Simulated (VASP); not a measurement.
A run of VASP 6.6.1 is set up as follows.

File INCAR:

```
PREC = Accurate ; ENCUT = 500
EDIFF = 1E-7 ; ISMEAR = 0
SIGMA = 0.1 ; LREAL = F
LASPH = T ; NELM = 120
ALGO = Normal ; ISIF = 3
LWAVE = F ; LCHARG = F
GGA = PE ; IBRION = 2
NSW = 90 ; EDIFFG = -0.04
GGA_COMPAT = F ; NELMIN = 4
```

KPOINTS

```
Automatic mesh
0
Gamma
  6 6 4
```

The input POSCAR:

```
BaB5
1.0
    4.7916456100      0.0000000000      0.0000000000
   -2.3958228100      4.1496868300      0.0000000000
    0.0000000000      0.0000000000      3.9998692100
Ba B
1 5
Direct
    0.0000000000      0.0000000000      0.0000000000
    0.3333333300      0.6666666700      0.0000000000
    0.6666666700      0.3333333300      0.0000000000
    0.5000000000      0.0000000000      0.5000000000
    0.5000000000      0.5000000000      0.5000000000
    0.0000000000      0.5000000000      0.5000000000
```

Potentials or basis: VASP PAW PBE potentials, release 64 (Ba_sv, B).

Launch:

```sh
$ cat potpaw_PBE.64/Ba_sv/POTCAR potpaw_PBE.64/B/POTCAR > POTCAR
$ mpirun -np 1 vasp_std > vasp.out
```

Q: What does it give for the band gap on the k mesh?

A: Zero (an odd number of electrons rules out a gap without spin polarisation).

Q: What does it give for the space group after relaxing (to 0.1 Å)?

A: P6/mmm (No. 191).

Final structure:
```
Ba B
1.0
     5.02094    0.00000    0.00000
    -2.51047    4.34826    0.00000
     0.00000    0.00000    2.93576
Ba B
1 5
Cartesian
  0.0000 0.0000 0.0000
  0.0000 2.8988 0.0000
  2.5105 1.4494 0.0000
  2.5105 0.0000 1.4679
  1.2552 2.1741 1.4679
  -1.2552 2.1741 1.4679
```

Caveat: spin-orbit coupling is left out, which moves the levels of the heavy elements; an odd number of electrons without spin polarisation forces a metal; a magnetic or distorted state may lie lower.

Run time: the PBE cell relaxation behind this (6 atoms in its input) took 3.9 min (wall time) on one MPI rank of Intel Xeon (Emerald Rapids). The host was shared with other jobs.
